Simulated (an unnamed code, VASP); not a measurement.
# Two plane-wave programs on C

File INCAR:

```
SYSTEM = C
ALGO = Normal ; EDIFF = 1E-7
EDIFFG = -0.05 ; ENCUT = 600
GGA = CA ; GGA_COMPAT = .FALSE.
IBRION = 2 ; ISIF = 3
ISMEAR = 0 ; LASPH = .TRUE.
LCHARG = .FALSE. ; LREAL = .FALSE.
LWAVE = .FALSE. ; NELM = 120
NELMIN = 4 ; NSW = 100
PREC = Accurate ; SIGMA = 0.1
```

File KPOINTS:

```
k-points
0
G
  10 10 10
  0 0 0
```

The input POSCAR:

```
C
1.0
    0.0000000000      1.7800000000      1.7800000000
    1.7800000000      0.0000000000      1.7800000000
    1.7800000000      1.7800000000      0.0000000000
C
2
Direct
    0.0000000000      0.0000000000      0.0000000000
    0.2500000000      0.2500000000      0.2500000000
```

Input for the unnamed code:

```yaml
crystal:
  lattice:
    - [0.0, 1.78, 1.78]
    - [1.78, 0.0, 1.78]
    - [1.78, 1.78, 0.0]
  atoms:
    - { symbol: C, position: [0.0, 0.0, 0.0] }
    - { symbol: C, position: [0.25, 0.25, 0.25] }
basis:
  ecutwfc: 420
kpoints:
  mp_grid: { grid: [10, 10, 10] }
hamiltonian:
  xc: lda
  pseudopotentials: { kind: paw, paw: { folder: soft_1 } }
scf:
  occupations: { method: gaussian, width: 0.1 }
output:
  forces: true
  stress: true
  eigenvalues: true
relax:
  adjacent_minimum: "off"
  f_tol: 0.05
  max_steps: 80
  cell: { stress_tol: 0.5 }
```

Alike in both runs: task relaxation of cell and atoms; functional LDA; k mesh 10 × 10 × 10; occupations gaussian, width 0.1 eV; no spin polarisation.

|  | VASP | unnamed code |
| --- | --- | --- |
| version | VASP 6.6.1 | unnamed code |
| potentials or method | VASP PAW LDA potentials, release 64 (C), cutoff 600 eV | scalar-relativistic, plane waves, PAW |
| valence electrons in the cell | 8 | 8 |

|  | VASP | unnamed code | unnamed code less VASP |
| --- | --- | --- | --- |
| gap on the k mesh at the Fermi level, each at its own relaxed structure (eV) | 4.20 | 4.21 | +0.012 |
| relaxed volume (Å³/atom) | 5.52 | 5.51 | -0.011 |
| relaxed cell length with the largest relative difference (Å) | 2.499 | 2.497 | -0.0016 |

LDA's correlation is that of Perdew and Zunger in VASP and of Perdew and Wang (1992) in the unnamed code.

Cost of the runs:

- unnamed code: 1.1 s of wall time on 4 threads of an Arm Neoverse V2, started by `dft run input.yaml --threads 4 --pin off --max-ram 10240MiB --backend cpu --events-out ev --progress --plain --runs-dir out`.

Each run was timed once on a host shared with other jobs, which can slow it. The unnamed code's time covers its whole relaxation, of 4 steps. The unnamed code was a development build. These times show the scale of the cost.
